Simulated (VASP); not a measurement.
Wanted: the native input for a VASP 6.6.1 run.

```yaml
Task: single point
Functional: r2SCAN
Potentials_or_basis: VASP PAW PBE potentials, release 64 (Pd, S)
Cutoff: 440 eV
k_mesh: 6 × 6 × 1
Occupations: gaussian, width 0.01 eV
Spin: no spin polarisation
Dipole_correction: yes
Further_INCAR_settings: ALGO = Normal; EDIFF = 1e-06; NBANDS = 18
```

Slab: PdS2, a slab with vacuum.

```
Pd S
1.0
     3.51329    0.00000    0.00000
    -1.75665    3.04260    0.00000
     0.00000    0.00000   29.74127
Pd S
1 2
Cartesian
  0.0000 0.0000 9.0000
  0.0000 2.0284 10.2553
  1.7566 1.0142 7.7447
```

These files were run (other wordings do the same):

POSCAR

```
PdS2
1.0
    3.5132946947      0.0000000000      0.0000000000
   -1.7566473474      3.0426024566      0.0000000000
    0.0000000000      0.0000000000     29.7412674448
Pd S
1 2
Direct
    0.0000000000      0.0000000000      0.3026098339
    0.3333333333      0.6666666667      0.3448169136
    0.6666666667      0.3333333333      0.2604027541
```

INCAR.step1

```
ALGO = Normal
DIPOL = 0.5 0.5 0.303
EDIFF = 1E-5
ENCUT = 440
GGA = PE
GGA_COMPAT = F
IDIPOL = 3
ISMEAR = 0
LASPH = T
LCHARG = F
LDIPOL = T
LREAL = F
LWAVE = T
NBANDS = 18
NELM = 120
NELMDL = -8
PREC = Accurate
SIGMA = 0.01
```

INCAR.step2

```
ALGO = Normal
DIPOL = 0.5 0.5 0.303
EDIFF = 1E-6
ENCUT = 440
GGA_COMPAT = F
IDIPOL = 3
ISIF = 2
ISMEAR = 0
ISTART = 1
LASPH = T
LCHARG = F
LDIPOL = T
LMIXTAU = T
LREAL = F
LWAVE = F
METAGGA = R2SCAN
NBANDS = 18
NELM = 120
PREC = Accurate
SIGMA = 0.01
```

KPOINTS

```
k-points
0
Gamma
  6 6 1
```

Potentials or basis: VASP PAW PBE potentials, release 64 (Pd, S).

Run with:

```bash
$ cat potpaw_PBE.64/Pd/POTCAR potpaw_PBE.64/S/POTCAR > POTCAR
$ cp INCAR.step1 INCAR
$ mpirun -np 1 vasp_std > vasp.out
$ cp INCAR.step2 INCAR
$ mpirun -np 1 vasp_std > vasp.out
```

It gave:

```
Largest force          : 0.021 eV/Å
Band gap on the k mesh : 1.66 eV, indirect (least direct gap 1.77 eV)
```

Caveat: the PAW data sets were made with another functional, which shifts forces and pressure a little.

It took 2.8 min on 1 thread of Intel Xeon 6975P-C, with other jobs on the host, peak memory 0.39 GiB.
